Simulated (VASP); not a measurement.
# GaN (F-43m) in VASP: further runs, part 2 of 2

VASP 6.6.1. The steps go on from the part before.

**3. Single point, LDA**

This run uses another cell than the first one, of 11.44 Å³/atom.

The input, INCAR:

```
SYSTEM = GaN
PREC = Accurate
ENCUT = 600
EDIFF = 1E-6
ISMEAR = 0
SIGMA = 0.1
LREAL = .FALSE.
LASPH = .TRUE.
NELM = 120
ALGO = Normal
ISIF = 2
LWAVE = .FALSE.
LCHARG = .FALSE.
GGA = CA
NBANDS = 16
GGA_COMPAT = .FALSE.
```

The input, KPOINTS:

```
regular mesh
0
G
  8 8 8
  0 0 0
```

The input, POSCAR:

```
GaN
1.0
    0.0000000000      2.2535006100      2.2535006100
    2.2535006100      0.0000000000      2.2535006100
    2.2535006100      2.2535006100      0.0000000000
Ga N
1 1
Direct
    0.0000000000      0.0000000000      0.0000000000
    0.2500000000      0.2500000000      0.2500000000
```

Potentials or basis: VASP PAW LDA potentials, release 64 (Ga_d, N).

Command:

```sh
> cat potpaw_LDA.64/Ga_d/POTCAR potpaw_LDA.64/N/POTCAR > POTCAR
> mpirun -np 1 vasp_std > vasp.out
```

It took 11 s on 1 thread of Intel Xeon 8481C, shared host; peak memory 0.15 GiB.

The run converged. Its results:

```
Free energy            : -13.9329 eV
Pressure               : -5.6 GPa
Band gap on the k mesh : 1.75 eV
```

Levels at points of the mesh, in eV from the valence-band top:
```csv
k point,band 7,band 8,band 9,band 10,band 11,band 12
"(0.00, 0.00, 0.00)",0.00,0.00,0.00,1.75,10.11,10.11
"(0.50, 0.00, 0.00)",-7.12,-0.98,-0.98,4.54,8.60,10.20
"(0.50, 0.50, 0.00)",-6.20,-2.73,-2.73,3.25,6.48,11.50
```

Caveat: the cell stands under tension.

**4. Single point, LDA**

The input, INCAR:

```
PREC = Accurate ; ENCUT = 600
EDIFF = 1E-6 ; ISMEAR = 0
SIGMA = 0.02 ; LREAL = F
LASPH = T ; NELM = 120
ALGO = Normal ; ISIF = 2
LWAVE = F ; LCHARG = F
NBANDS = 16 ; GGA_COMPAT = F
```

The input, KPOINTS:

```
Automatic mesh
0
Gamma
  10 10 10
```

The input, POSCAR:

```
GaN
1.0
    0.0000000000      2.2277008278      2.2277008278
    2.2277008278      0.0000000000      2.2277008278
    2.2277008278      2.2277008278      0.0000000000
Ga N
1 1
Direct
    0.0000000000      0.0000000000      0.0000000000
    0.2500000000      0.2500000000      0.2500000000
```

Potentials or basis: VASP PAW LDA potentials, release 64 (Ga_d, N).

Command:

```sh
> cat potpaw_LDA.64/Ga_d/POTCAR potpaw_LDA.64/N/POTCAR > POTCAR
> mpirun -np 1 vasp_std > vasp.out
```

OUTCAR:

```text
PREC = Accurate
   ENCUT = 600
   EDIFF = 1E-6
   ISMEAR = 0
   LREAL = F
   LASPH = T
   NELM = 120
   ISIF = 2

 ion  position               nearest neighbor table
   1  0.000  0.000  0.000-   2 1.93   2 1.93   2 1.93   2 1.93
   2  0.250  0.250  0.250-   1 1.93   1 1.93   1 1.93   1 1.93

  LATTYP: Found a face centered cubic cell.
 ALAT       =     4.4554016556

  Lattice vectors:

[... 640 lines left out ...]
     16      28.1545      0.00000

 [... further k-points ...]

------------------------ aborting loop because EDIFF is reached ----------------------------------------

  FORCE on cell =-STRESS in cart. coord.  units (eV):
  Direction    XX          YY          ZZ          XY          YZ          ZX
  --------------------------------------------------------------------------------------
  -------------------------------------------------------------------------------------
  Total        0.1401891      0.1401891      0.1401891      0.0000000      0.0000000      0.0000000
  in kB       10.1583749     10.1583749     10.1583749      0.0000000      0.0000000      0.0000000
  external PRESSURE =      10.1583749 kB  Pullay stress =       0.0000000 kB

 VOLUME and BASIS-vectors are now :
 -----------------------------------------------------------------------------
  energy-cutoff  :      600.00
  volume of cell :       22.11
      direct lattice vectors                 reciprocal lattice vectors
     0.000000000  2.227700828  2.227700828    -0.224446655  0.224446655  0.224446655
     2.227700828  0.000000000  2.227700828     0.224446655 -0.224446655  0.224446655
     2.227700828  2.227700828  0.000000000     0.224446655  0.224446655 -0.224446655

 POSITION                                       TOTAL-FORCE (eV/Angst)
 -----------------------------------------------------------------------------------
      0.00000      0.00000      0.00000        -0.000000     -0.000000     -0.000000
      1.11385      1.11385      1.11385         0.000000      0.000000      0.000000
 -----------------------------------------------------------------------------------
    total drift:                               -0.000000     -0.000000      0.000000

  FREE ENERGIE OF THE ION-ELECTRON SYSTEM (eV)
  ---------------------------------------------------
  free  energy   TOTEN  =       -13.9440987044 eV

  energy  without entropy=      -13.9440987044  energy(sigma->0) =      -13.94409870
```

OSZICAR:

```text
N       E                     dE             d eps       ncg     rms          rms(c)
DAV:   1     0.818274752192E+02    0.81827E+02   -0.99862E+03  1712   0.221E+03
DAV:   2    -0.104375754876E+02   -0.92265E+02   -0.85737E+02  1720   0.341E+02
DAV:   3    -0.159654792391E+02   -0.55279E+01   -0.55064E+01  1736   0.696E+01
DAV:   4    -0.160225198557E+02   -0.57041E-01   -0.57029E-01  1872   0.734E+00
DAV:   5    -0.160232060434E+02   -0.68619E-03   -0.68618E-03  1808   0.778E-01    0.761E+00
DAV:   6    -0.140006123992E+02    0.20226E+01   -0.49360E+00  2272   0.414E+01    0.266E+00
DAV:   7    -0.139722780348E+02    0.28334E-01   -0.25673E-01  1624   0.606E+00    0.168E+00
DAV:   8    -0.139473061008E+02    0.24972E-01   -0.67486E-02  1832   0.276E+00    0.691E-01
DAV:   9    -0.139440915959E+02    0.32145E-02   -0.11246E-02  2032   0.228E+00    0.197E-01
DAV:  10    -0.139441722185E+02   -0.80623E-04   -0.14511E-03  1896   0.514E-01    0.829E-02
DAV:  11    -0.139440966810E+02    0.75538E-04   -0.21375E-04  2280   0.255E-01    0.109E-02
DAV:  12    -0.139440987587E+02   -0.20777E-05   -0.17653E-05  1688   0.401E-02    0.245E-03
DAV:  13    -0.139440987044E+02    0.54271E-07   -0.35805E-07  1176   0.145E-02
   1 F= -.13944099E+02 E0= -.13944099E+02  d E =-.259639E-50
```

It took 17 s on 1 thread of Intel Xeon 8481C, shared host; peak memory 0.16 GiB.

What came out:

| Property | Result |
| --- | --- |
| Free energy | -13.9441 eV |
| Pressure | 1.0 GPa |
| Band gap on the k mesh | 1.97 eV |
